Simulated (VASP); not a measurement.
# Pd (P6_3/mmc) in VASP: single point with PBE

Aim: the single point of Pd with PBE.

Program: VASP 6.6.1. These are calculated values, not measurements. Logs are shortened: lines on timing, memory, paths and dates and some standing lists are left out, and cuts for length are marked.

### 1 The cell of the first run

Symmetry: P6_3/mmc, No. 194, hexagonal system. The conventional cell has a = 2.344 Å, b = 2.344 Å, c = 3.891 Å, α = 90.00°, β = 90.00°, γ = 120.00°. Within 3.1 Å of Pd (site symmetry -6m2) lie 12 Pd at 2.34 to 2.37 Å.

This isn't the form of Pd at room conditions, which is fcc.

### 2 Single point, PBE

Contents of INCAR:

```
SYSTEM = Pd
  ALGO = Normal
  EDIFF = 1E-6
  ENCUT = 630
  GGA = PE
  GGA_COMPAT = .FALSE.
  ISIF = 2
  ISMEAR = -1
  LASPH = .TRUE.
  LCHARG = .TRUE.
  LELF = .TRUE.
  LREAL = .FALSE.
  LVHAR = .TRUE.
  LWAVE = .FALSE.
  NBANDS = 25
  NELM = 120
  PREC = Accurate
  SIGMA = 0.1
```

Contents of KPOINTS:

```
k-points
0
G
  26 26 14
  0 0 0
```

Contents of POSCAR:

```
Pd
1.0
    2.3441256240      0.0000000000      0.0000000000
   -1.1720628120      2.0300723401      0.0000000000
    0.0000000000      0.0000000000      3.8907271351
Pd
2
Direct
    0.3333333333      0.6666666667      0.2500000000
    0.6666666667      0.3333333333      0.7500000000
```

Potentials or basis: VASP PAW PBE potentials, release 64 (Pd_sv_GW).

The run is started by

```console
cat potpaw_PBE.64/Pd_sv_GW/POTCAR > POTCAR
mpirun -np 1 vasp_std > vasp.out
```

OUTCAR:

```text
SYSTEM = Pd
   EDIFF = 1E-6
   ENCUT = 630
   GGA = PE
   ISIF = 2
   ISMEAR = -1
   LASPH = .TRUE.
   LREAL = .FALSE.
   NELM = 120
   PREC = Accurate

 ion  position               nearest neighbor table
   1  0.333  0.667  0.250-   2 2.37   2 2.37   2 2.37   2 2.37   2 2.37   2 2.37
   2  0.667  0.333  0.750-   1 2.37   1 2.37   1 2.37   1 2.37   1 2.37   1 2.37

  LATTYP: Found a hexagonal cell.
 ALAT       =     2.3441256240
 C/A-ratio  =     1.6597775713

  Lattice vectors:

 A1 = (   2.3441256240,   0.0000000000,   0.0000000000)
 A2 = (  -1.1720628120,   2.0300723401,   0.0000000000)
 A3 = (   0.0000000000,   0.0000000000,   3.8907271351)

Analysis of symmetry for initial positions (statically):
=====================================================================
 Subroutine PRICEL returns:
 Original cell was already a primitive cell.

 Routine SETGRP: Setting up the symmetry group for a
 hexagonal supercell.

 Subroutine GETGRP returns: Found 24 space group operations
 (whereof 12 operations were pure point group operations)
 out of a pool of 24 trial point group operations.

The static configuration has the point symmetry D_3d.
 The point group associated with its full space group is D_6h.

Analysis of symmetry for dynamics (positions and initial velocities):
=====================================================================
 Subroutine PRICEL returns:
 Original cell was already a primitive cell.

 Routine SETGRP: Setting up the symmetry group for a
 hexagonal supercell.

 Subroutine GETGRP returns: Found 24 space group operations
 (whereof 12 operations were pure point group operations)
 out of a pool of 24 trial point group operations.

The dynamic configuration has the point symmetry D_3d.
 The point group associated with its full space group is D_6h.

 Subroutine INISYM returns: Found 24 space group operations
 (whereof 12 operations are pure point group operations),
 and found     1 'primitive' translations

----------------------------------------------------------------------------------------

                                     Primitive cell

  volume of cell :      18.5150

  direct lattice vectors                    reciprocal lattice vectors
     2.344125624  0.000000000  0.000000000     0.426598297  0.246296642  0.000000000
    -1.172062812  2.030072340  0.000000000     0.000000000  0.492593284  0.000000000
     0.000000000  0.000000000  3.890727135     0.000000000  0.000000000  0.257021365

  length of vectors
     2.344125624  2.344125624  3.890727135     0.492593284  0.492593284  0.257021365

  position of ions in fractional coordinates (direct lattice)
     0.333333333  0.666666667  0.250000000
     0.666666667  0.333333333  0.750000000

  ion indices of the primitive-cell ions
   primitive index   ion index
                 1           1
                 2           2

----------------------------------------------------------------------------------------

 KPOINTS: k-points

Automatic generation of k-mesh.
 Grid dimensions read from file:
 generate k-points for:   26   26   14

 Generating k-lattice:

  Cartesian coordinates                     Fractional coordinates (reciprocal lattice)
     0.016407627  0.009472948  0.000000000     0.038461538  0.000000000  0.000000000
     0.000000000  0.018945896  0.000000000     0.000000000  0.038461538  0.000000000
     0.000000000  0.000000000  0.018358669     0.000000000  0.000000000  0.071428571

  Length of vectors
     0.018945896  0.018945896  0.018358669

  Shift w.r.t. Gamma in fractional coordinates (k-lattice)
     0.000000000  0.000000000  0.000000000

 Subroutine IBZKPT returns following result:
 ===========================================

 Found    560 irreducible k-points:

 Following reciprocal coordinates:
            Coordinates               Weight
  0.000000  0.000000  0.000000      1.000000
  0.038462  0.000000  0.000000      6.000000
  0.076923  0.000000  0.000000      6.000000
  0.115385  0.000000  0.000000      6.000000
  0.153846 -0.000000  0.000000      6.000000
  0.192308  0.000000  0.000000      6.000000
[... 16 lines left out ...]
  0.346154  0.038462  0.000000     12.000000
  0.384615  0.038462  0.000000     12.000000
 [... further k-points ...]
   k-points           NKPTS =    560   k-points in BZ     NKDIM =    560   number of bands    NBANDS=     25
   number of dos      NEDOS =    301   number of ions     NIONS =      2
   total plane-waves  NPLWV =  12800
   dimension x,y,z NGX =    20 NGY =   20 NGZ =   32
   dimension x,y,z NGXF=    40 NGYF=   40 NGZF=   64
   ions per type =               2
   NGX,Y,Z   is equivalent  to a cutoff of  14.18, 14.18, 13.67 a.u.
   NGXF,Y,Z  is equivalent  to a cutoff of  28.37, 28.37, 27.35 a.u.
 SYSTEM =  Pd
   PREC   = accura    normal or accurate (medium, high low for compatibility)
   ISTART =      0    job   : 0-new  1-cont  2-samecut
   ICHARG =      2    charge: 1-file 2-atom 10-const
   ISPIN  =      1    spin polarized calculation?
   LNONCOLLINEAR =      F non collinear calculations
   LSORBIT =      F    spin-orbit coupling
   LASPH  =      T    aspherical Exc in radial PAW
   ENCUT  =  630.0 eV  46.30 Ry    6.80 a.u.   4.80  4.80  7.96*2*pi/ulx,y,z
   NELM   =    120;   NELMIN=  2; NELMDL= -5     # of ELM steps
   EDIFF  = 0.1E-05   stopping-criterion for ELM
   LREAL  =      F    real-space projection
   EDIFFG = 0.1E-04   stopping-criterion for IOM
   NSW    =      0    number of steps for IOM
   IBRION =     -1    ionic relax: 0-MD 1-quasi-New 2-CG
   NFREE  =      0    steps in history (QN), initial steepest desc. (CG)
   ISIF   =      2    stress and relaxation
   ISYM   =      2    0-nonsym 1-usesym 2-fastsym
   POTIM  = 0.5000    time-step for ionic-motion
   TEBEG  =    0.0;   TEEND  =   0.0 temperature during run
   PSTRESS=    0.0 pullay stress
   NELECT =      36.0000    total number of electrons
   NUPDOWN=      -1.0000    fix difference up-down
   EMIN   =  10.00;   EMAX   =-10.00  energy-range for DOS
   EFERMI =   0.00;   METHOD = LEGACY
   ISMEAR =    -1;   SIGMA  =   0.10  broadening in eV -4-tet -1-fermi 0-gaus
   EFERMI_NEDOS =   21; number of points for ismear=-14 and -15
   IALGO  =     38    algorithm
   IMIX   =      4    mixing-type and parameters
     AMIX     =   0.40;   BMIX     =  1.00
     AMIX_MAG =   1.60;   BMIX_MAG =  1.00
  volume/ion in A,a.u.               =       9.26        62.47
  Fermi-wavevector in a.u.,A,eV,Ry     =   2.043312  3.861299 56.805989  4.175122
  Thomas-Fermi vector in A             =   3.048044
   LORBIT       =      0    0 simple, 1 ext, 2 COOP (PROOUT), +10 PAW based schemes
   GGA     = PE    functional components
   LHFCALC =     F    Hartree Fock is set to
   AEXX    =    0.0000 exact exchange contribution
   IVDW    =     0    specifies the selected vdW correction
   LEPSILON=     F    determine dielectric tensor
   LRPA    =     F    only Hartree local field effects (RPA)
 non-spin polarized calculation
  energy-cutoff  :      630.00
  volume of cell :       18.51
 maximum number of plane-waves:       682
 NGX is ok and might be reduce to    20

 number of electron      36.0000005 magnetization

 Free energy of the ion-electron system (eV)
  ---------------------------------------------------
  ext. energy  EPLUGINS =         0.00000000
  ---------------------------------------------------
  free energy    TOTEN  =        -0.07706645 eV

  energy without entropy =        0.00038851  energy(sigma->0) =       -0.03833897

 E-fermi :  17.8095     XC(G=0): -16.7786

 val. band max:       17.8048565203   @ k =   0.0000   0.0000   0.0000
 cond. band min:      17.8095133245   @ k =   0.4231   0.1538   0.4286
 fundamental gap:      0.0046568042
 Fermi energy:        17.8094899101

 k-point     1 :       0.0000    0.0000    0.0000
  band No.  band energies     occupation
      1     -68.5446      2.00000
      2     -68.1640      2.00000
      3     -35.1344      2.00000
      4     -33.4508      2.00000
      5     -33.4508      2.00000
      6     -33.2105      2.00000
[... 17 lines left out ...]
     24      37.4373      0.00000
     25      44.0306      0.00000

 k-point     2 :       0.0385    0.0000    0.0000
  band No.  band energies     occupation
      1     -68.5393      2.00000
      2     -68.1612      2.00000
      3     -35.1250      2.00000
      4     -33.4754      2.00000
      5     -33.4583      2.00000
      6     -33.2355      2.00000
[... 17 lines left out ...]
     24      37.5713      0.00000
     25      43.3380      0.00000

 k-point     3 :       0.0769    0.0000    0.0000
  band No.  band energies     occupation
      1     -68.5237      2.00000
      2     -68.1527      2.00000
      3     -35.0969      2.00000
      4     -33.5474      2.00000
      5     -33.4803      2.00000
      6     -33.3083      2.00000
[... 17 lines left out ...]
     24      37.9608      0.00000
     25      42.0195      0.00000

 k-point     4 :       0.1154    0.0000    0.0000
  band No.  band energies     occupation
      1     -68.4986      2.00000
      2     -68.1392      2.00000
      3     -35.0510      2.00000
      4     -33.6625      2.00000
      5     -33.5148      2.00000
      6     -33.4238      2.00000
[... 17 lines left out ...]
     24      38.5563      0.00000
     25      40.7427      0.00000
[... 477 lines left out ...]
 k-point    22 :       0.3077    0.0385    0.0000
  band No.  band energies     occupation
      1     -68.2561      2.00000
      2     -68.0316      2.00000
      3     -34.6616      2.00000
      4     -34.5644      2.00000
      5     -34.3935      2.00000
      6     -33.8086      2.00000
[... 17 lines left out ...]
     24      36.4687      0.00000
     25      40.1789      0.00000

 k-point    23 :       0.3462    0.0385    0.0000
  band No.  band energies     occupation
      1     -68.2119      2.00000
      2     -68.0187      2.00000
      3     -34.8206      2.00000
      4     -34.5391      2.00000
      5     -34.4620      2.00000
      6     -33.8553      2.00000
[... 17 lines left out ...]
     24      35.4313      0.00000
     25      39.7240      0.00000

 k-point    24 :       0.3846    0.0385    0.0000
  band No.  band energies     occupation
      1     -68.1740      2.00000
      2     -68.0104      2.00000
      3     -34.9481      2.00000
      4     -34.6552      2.00000
      5     -34.3680      2.00000
      6     -33.8923      2.00000
[... 17 lines left out ...]
     24      34.5479      0.00000
     25      38.1749      0.00000

 [... further k-points ...]

------------------------ aborting loop because EDIFF is reached ----------------------------------------

  FORCE on cell =-STRESS in cart. coord.  units (eV):
  Direction    XX          YY          ZZ          XY          YZ          ZX
  --------------------------------------------------------------------------------------
  -------------------------------------------------------------------------------------
  Total       37.5914177     37.5914177     37.5407338      0.0000000     -0.0000000      0.0000000
  in kB     3252.9404815   3252.9404816   3248.5545976      0.0000000     -0.0000000      0.0000000
  external PRESSURE =    3251.4785202 kB  Pullay stress =       0.0000000 kB

 VOLUME and BASIS-vectors are now :
 -----------------------------------------------------------------------------
  energy-cutoff  :      630.00
  volume of cell :       18.51
      direct lattice vectors                 reciprocal lattice vectors
     2.344125624  0.000000000  0.000000000     0.426598297  0.246296642  0.000000000
    -1.172062812  2.030072340  0.000000000     0.000000000  0.492593284  0.000000000
     0.000000000  0.000000000  3.890727135     0.000000000  0.000000000  0.257021365

 POSITION                                       TOTAL-FORCE (eV/Angst)
 -----------------------------------------------------------------------------------
     -0.00000      1.35338      0.97268        -0.000000      0.000000      0.000000
      1.17206      0.67669      2.91805         0.000000     -0.000000     -0.000000
 -----------------------------------------------------------------------------------
    total drift:                               -0.000000      0.000000     -0.000000

  FREE ENERGIE OF THE ION-ELECTRON SYSTEM (eV)
  ---------------------------------------------------
  free  energy   TOTEN  =        -0.0770664468 eV

  energy  without entropy=        0.0003885113  energy(sigma->0) =       -0.03833897
```

It took 4.8 min on 1 thread of Intel Xeon Platinum 8488C (Sapphire Rapids), shared host; peak memory 0.43 GiB.

What came out:

- Free energy: -0.0771 eV
- Pressure: 325.1 GPa
- Band gap on the k mesh: zero (bands 18 and 19 overlap by 2.03 eV)

Levels at points of the mesh, in eV from the Fermi level:
```
           k point  band 14  band 15  band 16  band 17  band 18  band 19  band 20  band 21  band 22  band 23
(0.00, 0.00, 0.00)    -5.02    -5.02    -3.66    -3.66    -0.60    -0.60     0.00    11.92    16.11    18.22
(0.50, 0.00, 0.00)    -4.45    -3.74     0.09     0.15     0.53     4.00     7.13    13.49    13.59    15.06
(0.00, 0.00, 0.50)    -5.90    -5.65    -5.65    -1.50    -1.50    -1.50    -1.50    15.53    15.53    20.23
(0.50, 0.00, 0.50)    -3.44    -1.24    -1.24     0.35     0.35     3.27     3.27    13.12    13.12    18.40
```

Caveat: the cell stands under pressure.
